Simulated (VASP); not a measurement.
# InAs (F-43m) in VASP: a series of runs, part 2 of 2

VASP 6.6.1. Earlier steps stand in the parts before.

### 4 Relaxation of cell and atoms, PBEsol, target pressure 25 GPa, at which the enthalpy is minimised

This run uses another cell than the first one, of 22.92 Å³/atom.

INCAR reads:

```
SYSTEM = InAs
PREC = Accurate ; ENCUT = 500
EDIFF = 1E-7 ; ISMEAR = 0
SIGMA = 0.02 ; LREAL = .FALSE.
LASPH = .TRUE. ; NELM = 120
ALGO = Normal ; ISIF = 3
LWAVE = .FALSE. ; LCHARG = .FALSE.
GGA = PS ; IBRION = 2
NSW = 70 ; EDIFFG = -0.004
PSTRESS = 250.0 ; GGA_COMPAT = .FALSE.
NELMIN = 4
```

KPOINTS reads:

```
Automatic mesh
0
G
  10 10 10
  0 0 0
```

POSCAR reads:

```
InAs
1.0
    0.0000000000      2.8405548639      2.8405548639
    2.8405548639      0.0000000000      2.8405548639
    2.8405548639      2.8405548639      0.0000000000
In As
1 1
Direct
    0.0000000000      0.0000000000      0.0000000000
    0.2500000000      0.2500000000      0.2500000000
```

Potentials or basis: VASP PAW PBE potentials, release 64 (In_d, As).

The run is started by

```sh
cat potpaw_PBE.64/In_d/POTCAR potpaw_PBE.64/As/POTCAR > POTCAR
mpirun -np 1 vasp_std > vasp.out
```

OUTCAR:

```text
SYSTEM = InAs
   PREC = Accurate
   ENCUT = 500
   EDIFF = 1E-7
   ISMEAR = 0
   LREAL = .FALSE.
   LASPH = .TRUE.
   NELM = 120
   ISIF = 3
   GGA = PS
   IBRION = 2
   NSW = 70
   EDIFFG = -0.004
   PSTRESS = 250.0
   NELMIN = 4

 ion  position               nearest neighbor table
   1  0.000  0.000  0.000-   2 2.46   2 2.46   2 2.46   2 2.46
   2  0.250  0.250  0.250-   1 2.46   1 2.46   1 2.46   1 2.46

  LATTYP: Found a face centered cubic cell.
 ALAT       =     5.6811097278

  Lattice vectors:

 A1 = (   0.0000000000,   2.8405548639,   2.8405548639)
 A2 = (   2.8405548639,   0.0000000000,   2.8405548639)
 A3 = (   2.8405548639,   2.8405548639,   0.0000000000)

Analysis of symmetry for initial positions (statically):
=====================================================================
 Subroutine PRICEL returns:
 Original cell was already a primitive cell.

 Routine SETGRP: Setting up the symmetry group for a
 face centered cubic supercell.

 Subroutine GETGRP returns: Found 24 space group operations
 (whereof 24 operations were pure point group operations)
 out of a pool of 48 trial point group operations.

The static configuration has the point symmetry T_d .

Analysis of symmetry for dynamics (positions and initial velocities):
=====================================================================
 Subroutine PRICEL returns:
 Original cell was already a primitive cell.

 Routine SETGRP: Setting up the symmetry group for a
 face centered cubic supercell.

 Subroutine GETGRP returns: Found 24 space group operations
 (whereof 24 operations were pure point group operations)
 out of a pool of 48 trial point group operations.

The dynamic configuration has the point symmetry T_d .

 Subroutine INISYM returns: Found 24 space group operations
 (whereof 24 operations are pure point group operations),
 and found     1 'primitive' translations

----------------------------------------------------------------------------------------

                                     Primitive cell

  volume of cell :      45.8395

  direct lattice vectors                    reciprocal lattice vectors
     0.000000000  2.840554864  2.840554864    -0.176021948  0.176021948  0.176021948
     2.840554864  0.000000000  2.840554864     0.176021948 -0.176021948  0.176021948
     2.840554864  2.840554864  0.000000000     0.176021948  0.176021948 -0.176021948

  length of vectors
     4.017151213  4.017151213  4.017151213     0.304878957  0.304878957  0.304878957

  position of ions in fractional coordinates (direct lattice)
     0.000000000  0.000000000  0.000000000
     0.250000000  0.250000000  0.250000000

  ion indices of the primitive-cell ions
   primitive index   ion index
                 1           1
                 2           2

----------------------------------------------------------------------------------------

 KPOINTS: Automatic mesh

Automatic generation of k-mesh.
 Grid dimensions read from file:
 generate k-points for:   10   10   10

 Generating k-lattice:

[... 49 lines left out ...]
   NGX,Y,Z   is equivalent  to a cutoff of  12.42, 12.42, 12.42 a.u.
   NGXF,Y,Z  is equivalent  to a cutoff of  24.83, 24.83, 24.83 a.u.
 SYSTEM =  InAs
   PREC   = accura    normal or accurate (medium, high low for compatibility)
   ISTART =      0    job   : 0-new  1-cont  2-samecut
   ICHARG =      2    charge: 1-file 2-atom 10-const
   ISPIN  =      1    spin polarized calculation?
   LNONCOLLINEAR =      F non collinear calculations
   LSORBIT =      F    spin-orbit coupling
   LASPH  =      T    aspherical Exc in radial PAW
   ENCUT  =  500.0 eV  36.75 Ry    6.06 a.u.   7.32  7.32  7.32*2*pi/ulx,y,z
   NELM   =    120;   NELMIN=  4; NELMDL= -5     # of ELM steps
   EDIFF  = 0.1E-06   stopping-criterion for ELM
   LREAL  =      F    real-space projection
   EDIFFG = -.4E-02   stopping-criterion for IOM
   NSW    =     70    number of steps for IOM
   IBRION =      2    ionic relax: 0-MD 1-quasi-New 2-CG
   NFREE  =      1    steps in history (QN), initial steepest desc. (CG)
   ISIF   =      3    stress and relaxation
   ISYM   =      2    0-nonsym 1-usesym 2-fastsym
   POTIM  = 0.5000    time-step for ionic-motion
   TEBEG  =    0.0;   TEEND  =   0.0 temperature during run
   PSTRESS=  250.0 pullay stress
   NELECT =      18.0000    total number of electrons
   NUPDOWN=      -1.0000    fix difference up-down
   EMIN   =  10.00;   EMAX   =-10.00  energy-range for DOS
   EFERMI =   0.00;   METHOD = LEGACY
   ISMEAR =     0;   SIGMA  =   0.02  broadening in eV -4-tet -1-fermi 0-gaus
   EFERMI_NEDOS =   21; number of points for ismear=-14 and -15
   IALGO  =     38    algorithm
   IMIX   =      4    mixing-type and parameters
     AMIX     =   0.40;   BMIX     =  1.00
     AMIX_MAG =   1.60;   BMIX_MAG =  1.00
  volume/ion in A,a.u.               =      22.92       154.67
  Fermi-wavevector in a.u.,A,eV,Ry     =   1.198816  2.265434 19.553742  1.437160
  Thomas-Fermi vector in A             =   2.334695
   LORBIT       =      0    0 simple, 1 ext, 2 COOP (PROOUT), +10 PAW based schemes
   GGA     = PS    functional components
   LHFCALC =     F    Hartree Fock is set to
   AEXX    =    0.0000 exact exchange contribution
   IVDW    =     0    specifies the selected vdW correction
   LEPSILON=     F    determine dielectric tensor
   LRPA    =     F    only Hartree local field effects (RPA)
 conjugate gradient relaxation of ions
 non-spin polarized calculation
 Gauss-broadening in eV      SIGMA  =   0.02
  energy-cutoff  :      500.00
  volume of cell :       45.84
 maximum number of plane-waves:      1211
 NGX is ok and might be reduce to    30

--------------------------------------- Ionic step        1  -------------------------------------------

 number of electron      17.9999990 magnetization

 Free energy of the ion-electron system (eV)
  ---------------------------------------------------
  ext. energy  EPLUGINS =         0.00000000
  ---------------------------------------------------
  free energy    TOTEN  =        -7.97071784 eV

  energy without entropy =       -7.97071784  energy(sigma->0) =       -7.97071784

------------------------ aborting loop because EDIFF is reached ----------------------------------------

  FORCE on cell =-STRESS in cart. coord.  units (eV):
  Direction    XX          YY          ZZ          XY          YZ          ZX
  --------------------------------------------------------------------------------------
  -------------------------------------------------------------------------------------
  Total        5.4242125      5.4242125      5.4242125      0.0000000      0.0000000      0.0000000
  in kB      189.5866422    189.5866422    189.5866422      0.0000000      0.0000000      0.0000000
  external PRESSURE =     -60.4133578 kB  Pullay stress =     250.0000000 kB
[... 101 lines left out ...]
--------------------------------------- Ionic step        4  -------------------------------------------

 number of electron      18.0000002 magnetization

 Free energy of the ion-electron system (eV)
  ---------------------------------------------------
  ext. energy  EPLUGINS =         0.00000000
  ---------------------------------------------------
  free energy    TOTEN  =        -7.71747750 eV

  energy without entropy =       -7.71747750  energy(sigma->0) =       -7.71747750

 E-fermi :   7.1589     XC(G=0): -10.3200

 val. band max:        7.0424459539   @ k =   0.0000   0.0000   0.0000
 cond. band min:       7.9005589291   @ k =   0.0000   0.0000   0.0000
 fundamental gap:      0.8581129752
 Fermi energy:         7.1588513483

 k-point     1 :       0.0000    0.0000    0.0000
  band No.  band energies     occupation
      1      -8.0180      2.00000
      2      -8.0180      2.00000
      3      -8.0180      2.00000
      4      -7.7588      2.00000
      5      -7.7588      2.00000
      6      -6.6276      2.00000
      7       7.0424      2.00000
      8       7.0424      2.00000
      9       7.0424      2.00000
     10       7.9006      0.00000
     11      10.9085      0.00000
     12      10.9085      0.00000
     13      10.9085      0.00000
[... 354 lines left out ...]
  band No.  band energies     occupation
      1      -8.3475      2.00000
      2      -7.8883      2.00000
      3      -7.8808      2.00000
      4      -7.8298      2.00000
      5      -7.7227      2.00000
      6      -4.4233      2.00000
      7       1.3285      2.00000
      8       3.9436      2.00000
      9       4.3110      2.00000
     10       8.6772      0.00000
     11       9.8747      0.00000
     12      14.4997      0.00000
     13      15.2428      0.00000

 [... further k-points ...]

------------------------ aborting loop because EDIFF is reached ----------------------------------------

  FORCE on cell =-STRESS in cart. coord.  units (eV):
  Direction    XX          YY          ZZ          XY          YZ          ZX
  --------------------------------------------------------------------------------------
  -------------------------------------------------------------------------------------
  Total        6.8586631      6.8586631      6.8586631     -0.0000000      0.0000000      0.0000000
  in kB      249.8363925    249.8363925    249.8363925     -0.0000000      0.0000000      0.0000000
  external PRESSURE =      -0.1636075 kB  Pullay stress =     250.0000000 kB
[... 21 lines left out ...]
  energy  without entropy=       -7.7174775049  energy(sigma->0) =       -7.71747750

  enthalpy is  TOTEN    =        -0.8543229443 eV   P V=        6.8631545606

 reached required accuracy - stopping structural energy minimisation
```

OSZICAR:

```text
N       E                     dE             d eps       ncg     rms          rms(c)
DAV:   1     0.111465439795E+03    0.11147E+03   -0.83639E+03  1227   0.153E+03
DAV:   2    -0.109851693757E+01   -0.11256E+03   -0.10933E+03  1287   0.328E+02
DAV:   3    -0.818448377645E+01   -0.70860E+01   -0.70472E+01  1617   0.879E+01
[... 42 lines left out ...]
DAV:   4    -0.771747679110E+01   -0.20488E-06   -0.43934E-06  1297   0.226E-02    0.155E-02
DAV:   5    -0.771747710491E+01   -0.31381E-06   -0.62793E-07  1442   0.767E-03    0.636E-03
DAV:   6    -0.771747736707E+01   -0.26216E-06   -0.61947E-08   796   0.389E-03    0.231E-03
DAV:   7    -0.771747752230E+01   -0.15523E-06   -0.76957E-08   651   0.478E-03    0.642E-04
DAV:   8    -0.771747750489E+01    0.17414E-07   -0.15582E-08   651   0.279E-03
   4 F= -.85432294E+00 E0= -.85432294E+00  d E =-.362879E-01
```

CONTCAR:

```text
InAs
   1.00000000000000
     0.0000000000000000    2.8016988541781798    2.8016988541781798
     2.8016988541781798    0.0000000000000000    2.8016988541781798
     2.8016988541781798    2.8016988541781798    0.0000000000000000
  In              As
     1     1
Direct
     1.0000000000000000    1.0000000000000000    1.0000000000000000
     0.2500000000000000    0.2500000000000000    0.2500000000000000

  0.00000000E+00  0.00000000E+00  0.00000000E+00
  0.00000000E+00  0.00000000E+00  0.00000000E+00
```

It took 2.4 min on 1 thread of Intel Xeon 8481C, shared host; peak memory 0.19 GiB.

Results:

```
Free energy                                                : -7.7175 eV
Relaxed volume                                             : 21.99 Å³/atom
Relaxed cell                                               : a = 3.962 Å, b = 3.962 Å, c = 3.962 Å, α = 60.00°, β = 60.00°, γ = 60.00°
Space group after relaxing (to 0.1 Å)                      : F-43m (No. 216)
Energy change on relaxing (the run minimises the enthalpy) : +126.6 meV/atom
Ionic steps                                                : 4
Pressure after relaxing                                    : 25.0 GPa
Band gap on the k mesh                                     : 0.86 eV
```

Step by step:
```csv
step,energy change (eV),largest force (eV/Å),pressure (GPa),volume (Å³)
1,0.0000,0.0000,18.96,45.84
2,0.9911,0.0000,41.00,40.34
3,0.2458,0.0000,24.81,44.03
4,0.2532,0.0000,24.98,43.98
```

Final structure:
```cif
data_structure
_symmetry_space_group_name_H-M 'P 1'
_symmetry_Int_Tables_number 1
_cell_length_a 3.9622
_cell_length_b 3.9622
_cell_length_c 3.9622
_cell_angle_alpha 60.000
_cell_angle_beta 60.000
_cell_angle_gamma 60.000
_cell_volume 43.98
loop_
_atom_site_label
_atom_site_type_symbol
_atom_site_fract_x
_atom_site_fract_y
_atom_site_fract_z
_atom_site_occupancy
In1 In 0.00000 0.00000 0.00000 1
As1 As 0.25000 0.25000 0.25000 1
```

Levels at points of the mesh, in eV from the valence-band top:
| k point | band 7 | band 8 | band 9 | band 10 | band 11 | band 12 |
| --- | --- | --- | --- | --- | --- | --- |
| (0.00, 0.00, 0.00) | 0.00 | 0.00 | 0.00 | 0.86 | 3.87 | 3.87 |
| (0.50, 0.00, 0.00) | -7.24 | -1.40 | -1.40 | 1.37 | 4.66 | 4.66 |
| (0.50, 0.50, 0.00) | -7.05 | -3.26 | -3.26 | 0.97 | 1.85 | 10.71 |

Caveat: the cell is relaxed towards a set pressure, so the run minimises the enthalpy, not the energy; the PAW data sets were made with another functional, which shifts forces and pressure a little; spin-orbit coupling is left out, which moves the levels of the heavy elements.

### 5 Relaxation of cell and atoms, PBEsol, target pressure 18.75 GPa, at which the enthalpy is minimised

This run uses another cell than the first one, of 22.92 Å³/atom.

INCAR reads:

```
PREC = Accurate
ENCUT = 500
EDIFF = 1E-7
ISMEAR = 0
SIGMA = 0.02
LREAL = False
LASPH = True
NELM = 120
ALGO = Normal
ISIF = 3
LWAVE = False
LCHARG = False
GGA = PS
IBRION = 2
NSW = 70
EDIFFG = -0.004
PSTRESS = 187.5
GGA_COMPAT = False
NELMIN = 4
```

KPOINTS reads:

```
Automatic mesh
0
Gamma
  10 10 10
```

POSCAR is that of step 4.

The run is started by

```sh
cat potpaw_PBE.64/In_d/POTCAR potpaw_PBE.64/As/POTCAR > POTCAR
mpirun -np 1 vasp_std > vasp.out
```

Run time: 38 s. Hardware: 1 thread of Intel Xeon (Emerald Rapids), shared host; peak memory 0.19 GiB.

Results (log left out):

```yaml
Free_energy: -7.9788 eV
Relaxed_volume: 22.95 Å³/atom
Relaxed_cell: a = 4.019 Å, b = 4.019 Å, c = 4.019 Å, α = 60.00°, β = 60.00°, γ = 60.00°
Space_group_after_relaxing_to_0.1_Å: F-43m (No. 216)
Energy_change_on_relaxing_the_run_minimises_the_enthalpy: -4.0 meV/atom
Ionic_steps: 3
Pressure_after_relaxing: 18.8 GPa
Band_gap_on_the_k_mesh: 0.65 eV
```

Step by step:
```csv
step,energy change (eV),largest force (eV/Å),pressure (GPa),volume (Å³)
1,0.0000,0.0000,18.96,45.84
2,-0.0231,0.0000,18.38,46.04
3,-0.0081,0.0000,18.76,45.91
```

Final structure:
```
CELL_PARAMETERS angstrom
0.00000 2.84198 2.84198
2.84198 0.00000 2.84198
2.84198 2.84198 0.00000
ATOMIC_POSITIONS crystal
In 0.00000 0.00000 0.00000
As 0.25000 0.25000 0.25000
```

Levels at points of the mesh, in eV from the valence-band top:
| k point | band 5 | band 6 | band 7 | band 8 | band 9 | band 10 | band 11 | band 12 | band 13 |
| --- | --- | --- | --- | --- | --- | --- | --- | --- | --- |
| (0.00, 0.00, 0.00) | -14.65 | -13.29 | 0.00 | 0.00 | 0.00 | 0.65 | 3.88 | 3.88 | 3.88 |
| (0.50, 0.00, 0.00) | -14.64 | -11.12 | -6.93 | -1.32 | -1.32 | 1.28 | 4.66 | 4.66 | 6.78 |
| (0.50, 0.50, 0.00) | -14.61 | -10.36 | -6.80 | -3.07 | -3.07 | 1.07 | 1.90 | 10.38 | 10.54 |

Caveat: the cell is relaxed towards a set pressure, so the run minimises the enthalpy, not the energy; semilocal functionals underestimate gaps, and a narrow one can read as zero; the PAW data sets were made with another functional, which shifts forces and pressure a little; spin-orbit coupling is left out, which moves the levels of the heavy elements.

### 6 Summary

```tsv
task	cell	smearing	gap on the mesh (eV)	pressure (GPa)
relaxation of cell and atoms	relaxed to 12.5 GPa from a = 4.087 Å, angles 60.0°, 2 atoms	gaussian 0.02 eV	0.40	12.5
single point	a = 4.156 Å, angles 60.0°, 2 atoms	gaussian 0.01 eV	0.15	7.6
relaxation of cell and atoms	relaxed to 25 GPa from a = 4.017 Å, angles 60.0°, 2 atoms	gaussian 0.02 eV	0.86	25.0
relaxation of cell and atoms	relaxed to 18.75 GPa from a = 4.017 Å, angles 60.0°, 2 atoms	gaussian 0.02 eV	0.65	18.8
```

Alike in all rows: level PBEsol; potentials or basis VASP PAW PBE potentials, release 64 (In_d, As); no spin polarisation; k mesh 10 × 10 × 10; cutoff (eV) 500.

Caveats: the PAW data sets were made with another functional, which shifts forces and pressure a little; spin-orbit coupling is left out, which moves the levels of the heavy elements; the cell is relaxed towards a set pressure, so the run minimises the enthalpy, not the energy (at least some runs); semilocal functionals underestimate gaps, and a narrow one can read as zero (at least some runs); the cell stands under pressure (at least some runs).

Absolute energies hang on the potentials; compare differences alone.
